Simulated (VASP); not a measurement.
## K2Li2C: single point with PBE

K2Li2C:

```
CELL_PARAMETERS angstrom
5.51283 0.00000 0.00000
-2.75642 4.77425 0.00000
0.00000 0.00000 7.10236
ATOMIC_POSITIONS crystal
K 0.33333 0.66667 0.00000
K 0.66667 0.33333 0.00000
Li 0.00000 0.00000 0.72002
Li 0.00000 0.00000 0.27998
C 0.00000 0.00000 0.00000
```

The cell was generated, and may not be a known phase.

```yaml
Program: VASP 6.6.1
Task: single point
Functional: PBE
Potentials_or_basis: VASP PAW PBE potentials, release 64 (K_sv, Li_sv, C)
Cutoff: 520 eV
k_mesh: 6 × 6 × 4
Occupations: gaussian, width 0.1 eV
Spin: collinear spin
Starting_moments: "[0.0, 0.0, 0.0, 0.0, 1.0] μB"
```

```yaml
Largest_force: 0.027 eV/Å
Net_moment: 1.19 μB per cell
Site_moments: K +0.01; Li +0.01; C +0.41 μB
Valence_electrons_inside_the_program's_atomic_spheres: K 7.58; Li 2.09; C 2.15
```

Forces in eV/Å, atoms in the order of the input:
```
K    0.000  0.000  0.000
K    0.000  0.000  0.000
Li   0.000  0.000 -0.027
Li   0.000  0.000  0.027
C    0.000  0.000  0.000
```

Levels at points of the mesh, in eV from the Fermi level:
Spin up:
```csv
k point,band 11,band 12,band 13,band 14,band 15,band 16,band 17,band 18,band 19,band 20
"(0.00, 0.00, 0.00)",-8.56,-1.34,-1.07,-0.86,-0.86,2.61,2.65,4.26,4.26,4.27
"(0.50, 0.00, 0.00)",-8.42,-1.46,-1.03,-0.71,-0.02,1.01,2.29,2.83,2.89,3.30
"(0.00, 0.00, 0.50)",-8.55,-1.57,-0.83,-0.83,-0.29,0.73,3.25,3.25,3.93,3.93
"(0.50, 0.00, 0.50)",-8.42,-1.31,-1.16,-0.68,0.32,0.49,2.09,2.57,2.72,3.76
```
Spin down:
| k point | band 10 | band 11 | band 12 | band 13 | band 14 | band 15 | band 16 | band 17 |
| --- | --- | --- | --- | --- | --- | --- | --- | --- |
| (0.00, 0.00, 0.00) | -14.58 | -7.57 | -1.07 | -0.63 | -0.03 | -0.03 | 2.71 | 2.96 |
| (0.50, 0.00, 0.00) | -14.50 | -7.42 | -0.95 | -0.55 | 0.12 | 0.42 | 1.48 | 2.18 |
| (0.00, 0.00, 0.50) | -14.58 | -7.57 | -1.26 | 0.01 | 0.01 | 0.32 | 0.68 | 3.42 |
| (0.50, 0.00, 0.50) | -14.50 | -7.42 | -0.73 | -0.70 | 0.19 | 0.60 | 0.94 | 2.16 |

Run time: 3.1 min on 1 thread of Intel(R) Xeon(R) 6975P-C (Granite Rapids) (shared host), peak memory 0.46 GiB.

Caveat: a moment this small can come from the mesh or the smearing.
